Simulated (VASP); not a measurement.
The system is KSi3.

```
CELL_PARAMETERS angstrom
4.43298 0.00000 0.00000
0.00000 4.43298 0.00000
0.00000 0.00000 9.29417
ATOMIC_POSITIONS crystal
K 0.00000 0.50000 0.00000
K 0.50000 0.00000 0.50000
Si 0.00000 0.50000 0.37579
Si 0.50000 0.00000 0.12421
Si 0.00000 0.50000 0.62421
Si 0.50000 0.00000 0.87579
Si 0.00000 0.00000 0.75000
Si 0.00000 0.00000 0.25000
```

- Program: VASP 6.6.1
- Task: relaxation of cell and atoms
- Functional: PBE
- Potentials or basis: VASP PAW PBE potentials, release 64 (K_sv, Si)
- Cutoff: 600 eV
- k mesh: 8 × 8 × 4, shifted
- Occupations: gaussian, width 0.1 eV
- Spin: no spin polarisation

At the start: pressure -0.0 GPa; volume 22.83 Å³/atom.

Question: How do energy, volume and symmetry change on relaxing?

Answer: Over 6 steps the energy falls by 4.6 meV/atom and the volume is 22.99 Å³/atom (+0.7 %); space group P4_2/mmc (No. 131, to 0.1 Å) before and after.

Step by step:
```tsv
step	energy change (eV)	largest force (eV/Å)	pressure (GPa)	volume (Å³)
1	0.0000	0.0124	-0.03	182.64
2	-0.0224	0.1578	0.22	182.52
3	-0.0262	0.2703	0.40	182.44
4	-0.0366	0.0298	-0.03	184.03
5	-0.0367	0.0210	-0.04	184.09
6	-0.0368	0.0010	-0.02	183.88
```

Final structure:
```
K Si
1.0
     4.49829    0.00000    0.00000
     0.00000    4.49829    0.00000
     0.00000    0.00000    9.08758
K Si
2 6
Direct
  0.00000 0.50000 0.00000
  0.50000 0.00000 0.50000
  0.00000 0.50000 0.37421
  0.50000 0.00000 0.12579
  0.00000 0.50000 0.62579
  0.50000 0.00000 0.87421
  0.00000 0.00000 0.75000
  0.00000 0.00000 0.25000
```

Run time: the PBE cell relaxation behind this (8 atoms in its input) needed 2.7 min on one MPI rank of Intel Xeon 6975P-C (Granite Rapids). The command was `mpirun -np 1 vasp_std > vasp.out`. The host was shared with other jobs.
